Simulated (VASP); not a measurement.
# Nd2CdC2 (Cmcm) in VASP: single point with PBE

Aim: the single point of Nd2CdC2 with PBE.

Everything below comes from runs of VASP 6.6.1. Logs are shortened: lines on timing, memory, paths and dates and some standing lists are left out, and cuts for length are marked.

## 1. The cell of the first run

The structure is orthorhombic, space group Cmcm (No. 63). Conventional cell: a = 8.870 Å, b = 11.118 Å, c = 6.152 Å, α = 90.00°, β = 90.00°, γ = 90.00°. Within 3.1 Å of Nd (site symmetry 2/m) lie 2 C at 2.38 Å and 2 Nd at 3.08 Å. Nd (site symmetry m2m) has 2 Cd at 2.98 Å and 2 Nd at 3.37 Å and 4 C at 3.63 Å within 3.9 Å. Cd (site symmetry 2/m) has 2 C at 2.06 Å within 2.7 Å. C (site symmetry 2) has 1 Cd at 2.06 Å and 1 Nd at 2.38 Å within 2.7 Å.

The cell was generated, and may not be a known phase.

## 2. Single point, PBE

INCAR reads:

```
SYSTEM = Nd2CdC2
PREC     = Accurate       ! precision mode
ENCUT    = 600            ! plane-wave cutoff, eV
EDIFF    = 1E-6           ! SCF threshold, eV
ISMEAR   = 0              ! smearing method
SIGMA    = 0.2            ! smearing width, eV
LREAL    = .FALSE.        ! projectors in reciprocal space
LASPH    = .TRUE.         ! aspherical terms in the spheres
NELM     = 200            ! most SCF steps
ALGO     = Normal         ! electronic algorithm
ISIF     = 2              ! what is computed and relaxed
LWAVE    = .FALSE.        ! write WAVECAR
LCHARG   = .TRUE.         ! write CHGCAR
GGA      = PE             ! functional
LELF     = .TRUE.         ! ELF
LVHAR    = .TRUE.       
NBANDS   = 53             ! bands
GGA_COMPAT= .FALSE.      
LMAXMIX  = 6              ! l up to which the mixer works
```

KPOINTS reads:

```
Automatic mesh
0
G
  3 3 3
  0 0 0
```

POSCAR reads:

```
Nd2CdC2
1.0
    4.4349952870     -5.5588971193      0.0000000000
    4.4349952870      5.5588971193      0.0000000000
    0.0000000000      0.0000000000      6.1517357775
Nd Cd C
4 2 4
Direct
    0.5000000000      0.5000000000      0.0000000000
    0.5000000000      0.5000000000      0.5000000000
    0.7699965818      0.2300034182      0.2500000000
    0.2300034182      0.7699965818      0.7500000000
    0.0000000000      0.0000000000      0.0000000000
    0.0000000000      0.0000000000      0.5000000000
    0.2321765321      0.2321765321      0.0000000000
    0.7678234679      0.7678234679      0.5000000000
    0.7678234679      0.7678234679      0.0000000000
    0.2321765321      0.2321765321      0.5000000000
```

Potentials or basis: VASP PAW PBE potentials, release 64 (Nd_3, Cd, C), 4f in core.

Started as:

```sh
$ cat potpaw_PBE.64/Nd_3/POTCAR potpaw_PBE.64/Cd/POTCAR potpaw_PBE.64/C/POTCAR > POTCAR
$ mpirun -np 1 vasp_std > vasp.out
```

OUTCAR:

```text
SYSTEM = Nd2CdC2
   PREC = Accurate
   ENCUT = 600
   EDIFF = 1E-6
   ISMEAR = 0
   LREAL = .FALSE.
   LASPH = .TRUE.
   NELM = 200
   ISIF = 2
   GGA = PE

 ion  position               nearest neighbor table
   1  0.500  0.500  0.000-   7 2.38   9 2.38   2 3.08   2 3.08   4 3.37   3 3.37
   2  0.500  0.500  0.500-   8 2.38  10 2.38   1 3.08   1 3.08   4 3.37   3 3.37
   3  0.770  0.230  0.250-   5 2.98   6 2.98   1 3.37   2 3.37
   4  0.230  0.770  0.750-   5 2.98   6 2.98   1 3.37   2 3.37
   5  0.000  0.000  0.000-   7 2.06   9 2.06   3 2.98   4 2.98   6 3.08   6 3.08
   6  0.000  0.000  0.500-   8 2.06  10 2.06   3 2.98   4 2.98   5 3.08   5 3.08
   7  0.232  0.232  0.000-   5 2.06   1 2.38
   8  0.768  0.768  0.500-   6 2.06   2 2.38
   9  0.768  0.768  0.000-   5 2.06   1 2.38
  10  0.232  0.232  0.500-   6 2.06   2 2.38

  LATTYP: Found a base centered orthorhombic cell.
 ALAT       =     8.8699905740
 B/A-ratio  =     1.2534166915
 C/A-ratio  =     0.6935447931

  Lattice vectors:

 A1 = (   4.4349952870,  -5.5588971193,   0.0000000000)
 A2 = (   4.4349952870,   5.5588971193,   0.0000000000)
 A3 = (   0.0000000000,   0.0000000000,   6.1517357775)

Analysis of symmetry for initial positions (statically):
=====================================================================
 Subroutine PRICEL returns:
 Original cell was already a primitive cell.

 Routine SETGRP: Setting up the symmetry group for a
 base centered orthorhombic supercell.

 Subroutine GETGRP returns: Found  8 space group operations
 (whereof  4 operations were pure point group operations)
 out of a pool of  8 trial point group operations.

The static configuration has the point symmetry C_2h.
 The point group associated with its full space group is D_2h.

Analysis of symmetry for dynamics (positions and initial velocities):
=====================================================================
 Subroutine PRICEL returns:
 Original cell was already a primitive cell.

 Routine SETGRP: Setting up the symmetry group for a
 base centered orthorhombic supercell.

 Subroutine GETGRP returns: Found  8 space group operations
 (whereof  4 operations were pure point group operations)
 out of a pool of  8 trial point group operations.

The dynamic configuration has the point symmetry C_2h.
 The point group associated with its full space group is D_2h.

 Subroutine INISYM returns: Found  8 space group operations
 (whereof  4 operations are pure point group operations),
 and found     1 'primitive' translations

----------------------------------------------------------------------------------------

                                     Primitive cell

  volume of cell :     303.3259

  direct lattice vectors                    reciprocal lattice vectors
     4.434995287 -5.558897119  0.000000000     0.112739691 -0.089945899  0.000000000
     4.434995287  5.558897119  0.000000000     0.112739691  0.089945899  0.000000000
     0.000000000  0.000000000  6.151735777     0.000000000  0.000000000  0.162555746

  length of vectors
     7.111295267  7.111295267  6.151735777     0.144223794  0.144223794  0.162555746

  position of ions in fractional coordinates (direct lattice)
     0.500000000  0.500000000  0.000000000
     0.500000000  0.500000000  0.500000000
     0.769996582  0.230003418  0.250000000
     0.230003418  0.769996582  0.750000000
     0.000000000  0.000000000  0.000000000
     0.000000000  0.000000000  0.500000000
     0.232176532  0.232176532  0.000000000
     0.767823468  0.767823468  0.500000000
     0.767823468  0.767823468  0.000000000
     0.232176532  0.232176532  0.500000000

  ion indices of the primitive-cell ions
   primitive index   ion index
                 1           1
                 2           2
                 3           3
                 4           4
                 5           5
                 6           6
                 7           7
                 8           8
                 9           9
                10          10

----------------------------------------------------------------------------------------

 KPOINTS: Automatic mesh

Automatic generation of k-mesh.
 Grid dimensions read from file:
 generate k-points for:    3    3    3

 Generating k-lattice:

  Cartesian coordinates                     Fractional coordinates (reciprocal lattice)
     0.037579897 -0.029981966  0.000000000     0.333333333  0.000000000  0.000000000
     0.037579897  0.029981966  0.000000000     0.000000000  0.333333333  0.000000000
     0.000000000  0.000000000  0.054185249     0.000000000  0.000000000  0.333333333

  Length of vectors
     0.048074598  0.048074598  0.054185249

  Shift w.r.t. Gamma in fractional coordinates (k-lattice)
     0.000000000  0.000000000  0.000000000

 Subroutine IBZKPT returns following result:
 ===========================================

 Found      8 irreducible k-points:

 Following reciprocal coordinates:
            Coordinates               Weight
  0.000000  0.000000  0.000000      1.000000
  0.333333  0.000000  0.000000      4.000000
  0.333333  0.333333  0.000000      2.000000
 -0.333333  0.333333  0.000000      2.000000
  0.000000  0.000000  0.333333      2.000000
  0.333333  0.000000  0.333333      8.000000
  0.333333  0.333333  0.333333      4.000000
 -0.333333  0.333333  0.333333      4.000000
   k-points           NKPTS =      8   k-points in BZ     NKDIM =      8   number of bands    NBANDS=     53
   number of dos      NEDOS =    301   number of ions     NIONS =     10
   total plane-waves  NPLWV = 180000
   dimension x,y,z NGX =    60 NGY =   60 NGZ =   50
   dimension x,y,z NGXF=   120 NGYF=  120 NGZF=  100
   ions per type =               4   2   4
   NGX,Y,Z   is equivalent  to a cutoff of  14.03, 14.03, 13.51 a.u.
   NGXF,Y,Z  is equivalent  to a cutoff of  28.05, 28.05, 27.02 a.u.
 SYSTEM =  Nd2CdC2
   PREC   = accura    normal or accurate (medium, high low for compatibility)
   ISTART =      0    job   : 0-new  1-cont  2-samecut
   ICHARG =      2    charge: 1-file 2-atom 10-const
   ISPIN  =      1    spin polarized calculation?
   LNONCOLLINEAR =      F non collinear calculations
   LSORBIT =      F    spin-orbit coupling
   LASPH  =      T    aspherical Exc in radial PAW
   ENCUT  =  600.0 eV  44.10 Ry    6.64 a.u.  14.20 14.20 12.29*2*pi/ulx,y,z
   NELM   =    200;   NELMIN=  2; NELMDL= -5     # of ELM steps
   EDIFF  = 0.1E-05   stopping-criterion for ELM
   LREAL  =      F    real-space projection
   EDIFFG = 0.1E-04   stopping-criterion for IOM
   NSW    =      0    number of steps for IOM
   IBRION =     -1    ionic relax: 0-MD 1-quasi-New 2-CG
   NFREE  =      0    steps in history (QN), initial steepest desc. (CG)
   ISIF   =      2    stress and relaxation
   ISYM   =      2    0-nonsym 1-usesym 2-fastsym
   POTIM  = 0.5000    time-step for ionic-motion
   TEBEG  =    0.0;   TEEND  =   0.0 temperature during run
   PSTRESS=    0.0 pullay stress
   NELECT =      84.0000    total number of electrons
   NUPDOWN=      -1.0000    fix difference up-down
   EMIN   =  10.00;   EMAX   =-10.00  energy-range for DOS
   EFERMI =   0.00;   METHOD = LEGACY
   ISMEAR =     0;   SIGMA  =   0.20  broadening in eV -4-tet -1-fermi 0-gaus
   EFERMI_NEDOS =   21; number of points for ismear=-14 and -15
   IALGO  =     38    algorithm
   IMIX   =      4    mixing-type and parameters
     AMIX     =   0.40;   BMIX     =  1.00
     AMIX_MAG =   1.60;   BMIX_MAG =  1.00
  volume/ion in A,a.u.               =      30.33       204.69
  Fermi-wavevector in a.u.,A,eV,Ry     =   1.067083  2.016494 15.492486  1.138666
  Thomas-Fermi vector in A             =   2.202688
   LORBIT       =      0    0 simple, 1 ext, 2 COOP (PROOUT), +10 PAW based schemes
   GGA     = PE    functional components
   LHFCALC =     F    Hartree Fock is set to
   AEXX    =    0.0000 exact exchange contribution
   IVDW    =     0    specifies the selected vdW correction
   LEPSILON=     F    determine dielectric tensor
   LRPA    =     F    only Hartree local field effects (RPA)
 non-spin polarized calculation
 Gauss-broadening in eV      SIGMA  =   0.20
  energy-cutoff  :      600.00
  volume of cell :      303.33
 maximum number of plane-waves:     10147
 NGX is ok and might be reduce to    60

 number of electron      84.0000006 magnetization

 Free energy of the ion-electron system (eV)
  ---------------------------------------------------
  ext. energy  EPLUGINS =         0.00000000
  ---------------------------------------------------
  free energy    TOTEN  =       -37.16451988 eV

  energy without entropy =      -36.95886014  energy(sigma->0) =      -37.06169001

 E-fermi :   1.2990     XC(G=0):  -8.4403

 val. band max:        1.2897126900   @ k =   0.3333   0.0000   0.3333
 cond. band min:       1.3052502182   @ k =  -0.3333   0.3333   0.3333
 fundamental gap:      0.0155375282
 Fermi energy:         1.2989708754

 k-point     1 :       0.0000    0.0000    0.0000
  band No.  band energies     occupation
      1     -37.9134      2.00000
      2     -37.9113      2.00000
      3     -35.9950      2.00000
      4     -35.7006      2.00000
      5     -19.0756      2.00000
      6     -19.0547      2.00000
[... 45 lines left out ...]
     52       3.3677      0.00000
     53       3.6520      0.00000

 k-point     2 :       0.3333    0.0000    0.0000
  band No.  band energies     occupation
      1     -37.9129      2.00000
      2     -37.9118      2.00000
      3     -35.9950      2.00000
      4     -35.7006      2.00000
      5     -19.0936      2.00000
      6     -19.0534      2.00000
[... 45 lines left out ...]
     52       3.1487      0.00000
     53       3.2329      0.00000
[... 278 lines left out ...]
     52       3.1633      0.00000
     53       3.1900      0.00000

 k-point     8 :      -0.3333    0.3333    0.3333
  band No.  band energies     occupation
      1     -37.9125      2.00000
      2     -37.9121      2.00000
      3     -35.9237      2.00000
      4     -35.7766      2.00000
      5     -19.0538      2.00000
      6     -19.0529      2.00000
[... 45 lines left out ...]
     52       3.2357      0.00000
     53       3.3623      0.00000

------------------------ aborting loop because EDIFF is reached ----------------------------------------

  FORCE on cell =-STRESS in cart. coord.  units (eV):
  Direction    XX          YY          ZZ          XY          YZ          ZX
  --------------------------------------------------------------------------------------
  -------------------------------------------------------------------------------------
  Total        2.5308373      1.2743358      0.6219407      0.0000000      0.0000000      0.0000000
  in kB       13.3679660      6.7310838      3.2851115      0.0000000      0.0000000      0.0000000
  external PRESSURE =       7.7947204 kB  Pullay stress =       0.0000000 kB

 VOLUME and BASIS-vectors are now :
 -----------------------------------------------------------------------------
  energy-cutoff  :      600.00
  volume of cell :      303.33
      direct lattice vectors                 reciprocal lattice vectors
     4.434995287 -5.558897119  0.000000000     0.112739691 -0.089945899  0.000000000
     4.434995287  5.558897119  0.000000000     0.112739691  0.089945899  0.000000000
     0.000000000  0.000000000  6.151735777     0.000000000  0.000000000  0.162555746

 POSITION                                       TOTAL-FORCE (eV/Angst)
 -----------------------------------------------------------------------------------
      4.43500      0.00000      0.00000        -0.000000     -0.000000      0.000000
      4.43500      0.00000      3.07587         0.000000     -0.000000      0.000000
      4.43500     -3.00177      1.53793         0.000000      0.011666      0.000000
      4.43500      3.00177      4.61380         0.000000     -0.011666      0.000000
      0.00000      0.00000      0.00000         0.000000     -0.000000      0.000000
      0.00000      0.00000      3.07587        -0.000000      0.000000      0.000000
      2.05940      0.00000      0.00000         0.140394      0.000000      0.000000
      6.81059      0.00000      3.07587        -0.140394      0.000000      0.000000
      6.81059      0.00000      0.00000        -0.140394      0.000000     -0.000000
      2.05940      0.00000      3.07587         0.140394      0.000000     -0.000000
 -----------------------------------------------------------------------------------
    total drift:                                0.000000      0.000000      0.000000

  FREE ENERGIE OF THE ION-ELECTRON SYSTEM (eV)
  ---------------------------------------------------
  free  energy   TOTEN  =       -37.1645198803 eV

  energy  without entropy=      -36.9588601416  energy(sigma->0) =      -37.06169001
```

Wall time 6.2 min (1 thread of Intel Xeon Platinum 8175M at 2.50GHz (Skylake/Cascade Lake), shared host); peak memory 0.51 GiB.

What came out:

* Free energy: -37.1645 eV
* Pressure: 0.8 GPa
* Largest force: 0.140 eV/Å
* Band gap on the k mesh: zero (bands 42 and 43 overlap by 0.19 eV)

Forces in eV/Å, atoms in the order of the input:
```
Nd   0.000  0.000  0.000
Nd   0.000  0.000  0.000
Nd   0.000  0.012  0.000
Nd   0.000 -0.012  0.000
Cd   0.000  0.000  0.000
Cd   0.000  0.000  0.000
C    0.140  0.000  0.000
C   -0.140  0.000  0.000
C   -0.140  0.000  0.000
C    0.140  0.000  0.000
```

Stress tensor (GPa, compression positive):
```
1.34 0.00 0.00
0.00 0.67 0.00
0.00 0.00 0.33
```

Caveat: spin-orbit coupling is left out, which moves the levels of the heavy elements; the 4f electrons are frozen in the core, so they carry no moment and show no levels. Spin polarisation is off, so any magnetic state and its effect on volume and gap are missing.
